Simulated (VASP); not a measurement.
# GdN (Fm-3m) in VASP: single point with PBE

Aim: the single point of GdN with PBE.

All numbers are computed with VASP 6.6.1; they aren't measurements. Logs are shortened: lines on timing, memory, paths and dates and some standing lists are left out, and cuts for length are marked.

## Step 1: The cell of the first run

Symmetry: Fm-3m, No. 225, cubic system. Conventional cell: a = 4.999 Å, b = 4.999 Å, c = 4.999 Å, α = 90.00°, β = 90.00°, γ = 90.00°. Within 3.3 Å of Gd (site symmetry m-3m) lie 6 N at 2.50 Å. Within 3.3 Å of N (site symmetry m-3m) lie 6 Gd at 2.50 Å.

## Step 2: Single point, PBE

POSCAR

```
GdN
1.0
    0.0000000000      2.4994985661      2.4994985661
    2.4994985661      0.0000000000      2.4994985661
    2.4994985661      2.4994985661      0.0000000000
Gd N
1 1
Direct
    0.5000000000      0.5000000000      0.5000000000
    0.0000000000      0.0000000000      0.0000000000
```

INCAR.step1

```
SYSTEM = GdN
  PREC = Accurate
  ENCUT = 520
  EDIFF = 1E-6
  ISMEAR = 0
  SIGMA = 0.05
  LREAL = .FALSE.
  LASPH = .TRUE.
  NELM = 200
  ALGO = Normal
  ISIF = 2
  LWAVE = .FALSE.
  LCHARG = .TRUE.
  LMAXMIX = 6
  GGA = PE
  NBANDS = 18
  GGA_COMPAT = .FALSE.
  NEDOS = 2001
  LORBIT = 11
```

KPOINTS.step1

```
regular mesh
0
G
  6 6 6
  0 0 0
```

INCAR.step2

```
SYSTEM = GdN
  PREC = Accurate
  ENCUT = 520
  EDIFF = 1E-6
  ISMEAR = -5
  SIGMA = 0.05
  LREAL = .FALSE.
  LASPH = .TRUE.
  NELM = 200
  ALGO = Normal
  ISIF = 2
  LWAVE = .FALSE.
  LCHARG = .FALSE.
  LMAXMIX = 6
  GGA = PE
  LORBIT = 11
  NBANDS = 18
  NEDOS = 2001
  ICHARG = 11
  GGA_COMPAT = .FALSE.
```

KPOINTS.step2

```
regular mesh
0
G
  9 9 9
  0 0 0
```

Potentials or basis: VASP PAW PBE potentials, release 64 (Gd, N).

Started as:

```console
$ cat potpaw_PBE.64/Gd/POTCAR potpaw_PBE.64/N/POTCAR > POTCAR
$ cp INCAR.step1 INCAR
$ cp KPOINTS.step1 KPOINTS
$ mpirun -np 1 vasp_std > vasp.out
$ cp INCAR.step2 INCAR
$ cp KPOINTS.step2 KPOINTS
$ mpirun -np 1 vasp_std > vasp.out
```

OUTCAR:

```text
SYSTEM = GdN
   PREC = Accurate
   ENCUT = 520
   EDIFF = 1E-6
   ISMEAR = -5
   LREAL = .FALSE.
   LASPH = .TRUE.
   NELM = 200
   ISIF = 2
   GGA = PE
   LORBIT = 11
   ICHARG = 11

 ion  position               nearest neighbor table
   1  0.500  0.500  0.500-   2 2.50   2 2.50   2 2.50   2 2.50   2 2.50   2 2.50
   2  0.000  0.000  0.000-   1 2.50   1 2.50   1 2.50   1 2.50   1 2.50   1 2.50

  LATTYP: Found a face centered cubic cell.
 ALAT       =     4.9989971322

  Lattice vectors:

 A1 = (   0.0000000000,   2.4994985661,   2.4994985661)
 A2 = (   2.4994985661,   0.0000000000,   2.4994985661)
 A3 = (   2.4994985661,   2.4994985661,   0.0000000000)

Analysis of symmetry for initial positions (statically):
=====================================================================
 Subroutine PRICEL returns:
 Original cell was already a primitive cell.

 Routine SETGRP: Setting up the symmetry group for a
 face centered cubic supercell.

 Subroutine GETGRP returns: Found 48 space group operations
 (whereof 48 operations were pure point group operations)
 out of a pool of 48 trial point group operations.

The static configuration has the point symmetry O_h .

Analysis of symmetry for dynamics (positions and initial velocities):
=====================================================================
 Subroutine PRICEL returns:
 Original cell was already a primitive cell.

 Routine SETGRP: Setting up the symmetry group for a
 face centered cubic supercell.

 Subroutine GETGRP returns: Found 48 space group operations
 (whereof 48 operations were pure point group operations)
 out of a pool of 48 trial point group operations.

The dynamic configuration has the point symmetry O_h .

 Subroutine INISYM returns: Found 48 space group operations
 (whereof 48 operations are pure point group operations),
 and found     1 'primitive' translations

----------------------------------------------------------------------------------------

                                     Primitive cell

  volume of cell :      31.2312

  direct lattice vectors                    reciprocal lattice vectors
     0.000000000  2.499498566  2.499498566    -0.200040123  0.200040123  0.200040123
     2.499498566  0.000000000  2.499498566     0.200040123 -0.200040123  0.200040123
     2.499498566  2.499498566  0.000000000     0.200040123  0.200040123 -0.200040123

[... 89 lines left out ...]
   IBRION =     -1    ionic relax: 0-MD 1-quasi-New 2-CG
   NFREE  =      0    steps in history (QN), initial steepest desc. (CG)
   ISIF   =      2    stress and relaxation
   ISYM   =      2    0-nonsym 1-usesym 2-fastsym
   POTIM  = 0.5000    time-step for ionic-motion
   TEBEG  =    0.0;   TEEND  =   0.0 temperature during run
   PSTRESS=    0.0 pullay stress
   NELECT =      23.0000    total number of electrons
   NUPDOWN=      -1.0000    fix difference up-down
   EMIN   =  10.00;   EMAX   =-10.00  energy-range for DOS
   EFERMI =   0.00;   METHOD = LEGACY
   ISMEAR =    -5;   SIGMA  =   0.05  broadening in eV -4-tet -1-fermi 0-gaus
   EFERMI_NEDOS =   21; number of points for ismear=-14 and -15
   IALGO  =     38    algorithm
   IMIX   =      4    mixing-type and parameters
     AMIX     =   0.40;   BMIX     =  1.00
     AMIX_MAG =   1.60;   BMIX_MAG =  1.00
  volume/ion in A,a.u.               =      15.62       105.38
  Fermi-wavevector in a.u.,A,eV,Ry     =   1.478386  2.793745 29.737242  2.185626
  Thomas-Fermi vector in A             =   2.592674
   LORBIT       =     11    0 simple, 1 ext, 2 COOP (PROOUT), +10 PAW based schemes
   GGA     = PE    functional components
   LHFCALC =     F    Hartree Fock is set to
   AEXX    =    0.0000 exact exchange contribution
   IVDW    =     0    specifies the selected vdW correction
   LEPSILON=     F    determine dielectric tensor
   LRPA    =     F    only Hartree local field effects (RPA)
 non-spin polarized calculation
 Fermi weights with tetrahedron method with Bloechl corrections
  energy-cutoff  :      520.00
  volume of cell :       31.23
 maximum number of plane-waves:       869

 number of electron      23.0000002 magnetization

 Free energy of the ion-electron system (eV)
  ---------------------------------------------------
  ext. energy  EPLUGINS =         0.00000000
  ---------------------------------------------------
  free energy    TOTEN  =       -15.35674017 eV

  energy without entropy =      -15.35674017  energy(sigma->0) =      -15.35674017

 E-fermi :   3.5504     XC(G=0): -11.5751

 val. band max:        3.5546930300   @ k =  -0.1111   0.1111   0.0000
 cond. band min:       3.5509634134   @ k =  -0.4444   0.2222   0.1111
 fundamental gap:     -0.0037296165
 Fermi energy:         3.5504317977

 k-point     1 :       0.0000    0.0000    0.0000
  band No.  band energies     occupation
      1     -38.0040      2.00000
      2     -15.4536      2.00000
      3     -15.4536      2.00000
      4     -15.4536      2.00000
      5      -9.5457      2.00000
      6       2.1517      2.00000
[... 481 lines left out ...]
      5      -9.1973      2.00000
      6       2.0963      2.00000
[... 10 lines left out ...]
     17      10.6395      0.00000
     18      10.9769      0.00000

 [... further k-points ...]

------------------------ aborting loop because EDIFF is reached ----------------------------------------

  FORCE on cell =-STRESS in cart. coord.  units (eV):
  Direction    XX          YY          ZZ          XY          YZ          ZX
  --------------------------------------------------------------------------------------
  -------------------------------------------------------------------------------------
  Total       -1.6454137     -1.6454137     -1.6454137      0.0000000      0.0000000      0.0000000
  in kB      -84.4106067    -84.4106067    -84.4106067      0.0000000      0.0000000      0.0000000
  external PRESSURE =     -84.4106067 kB  Pullay stress =       0.0000000 kB

 VOLUME and BASIS-vectors are now :
 -----------------------------------------------------------------------------
  energy-cutoff  :      520.00
  volume of cell :       31.23
      direct lattice vectors                 reciprocal lattice vectors
     0.000000000  2.499498566  2.499498566    -0.200040123  0.200040123  0.200040123
     2.499498566  0.000000000  2.499498566     0.200040123 -0.200040123  0.200040123
     2.499498566  2.499498566  0.000000000     0.200040123  0.200040123 -0.200040123

 POSITION                                       TOTAL-FORCE (eV/Angst)
 -----------------------------------------------------------------------------------
      2.49950      2.49950      2.49950        -0.000000     -0.000000      0.000000
      0.00000      0.00000      0.00000         0.000000      0.000000     -0.000000
 -----------------------------------------------------------------------------------
    total drift:                                0.000000      0.000000      0.000000

  FREE ENERGIE OF THE ION-ELECTRON SYSTEM (eV)
  ---------------------------------------------------
  free  energy   TOTEN  =       -15.3567401665 eV

  energy  without entropy=      -15.3567401665  energy(sigma->0) =      -15.35674017

 total charge

# of ion       s       p       d       f       tot
--------------------------------------------------
    1        2.020   5.605   0.445   7.206  15.276
    2        1.261   2.334   0.000   0.000   3.595
--------------------------------------------------
tot          3.281   7.939   0.445   7.206  18.871
```

OUTCAR.step1:

```text
SYSTEM = GdN
   PREC = Accurate
   ENCUT = 520
   EDIFF = 1E-6
   ISMEAR = 0
   LREAL = .FALSE.
   LASPH = .TRUE.
   NELM = 200
   ISIF = 2
[... 549 lines left out ...]
    total drift:                                0.000000      0.000000      0.000000

  FREE ENERGIE OF THE ION-ELECTRON SYSTEM (eV)
  ---------------------------------------------------
  free  energy   TOTEN  =       -15.3799974383 eV

  energy  without entropy=      -15.3292511175  energy(sigma->0) =      -15.35462428

 total charge

# of ion       s       p       d       f       tot
--------------------------------------------------
    1        2.020   5.605   0.447   7.202  15.274
    2        1.261   2.334   0.000   0.000   3.595
--------------------------------------------------
tot          3.281   7.939   0.447   7.202  18.869
```

It took 67 s on 1 thread of Intel Xeon 8481C, shared host; peak memory 0.17 GiB.

What came out:

```
Valence electrons inside the program's atomic spheres : Gd 15.28; N 3.60
```

Caveat: the k points lie up to 0.36 Å⁻¹ apart; spin-orbit coupling is left out, which moves the levels of the heavy elements; an odd number of electrons without spin polarisation forces a metal; a magnetic or distorted state may lie lower; the run has no spin polarisation; semilocal functionals describe open f shells poorly, which spoils levels, moments and volumes.
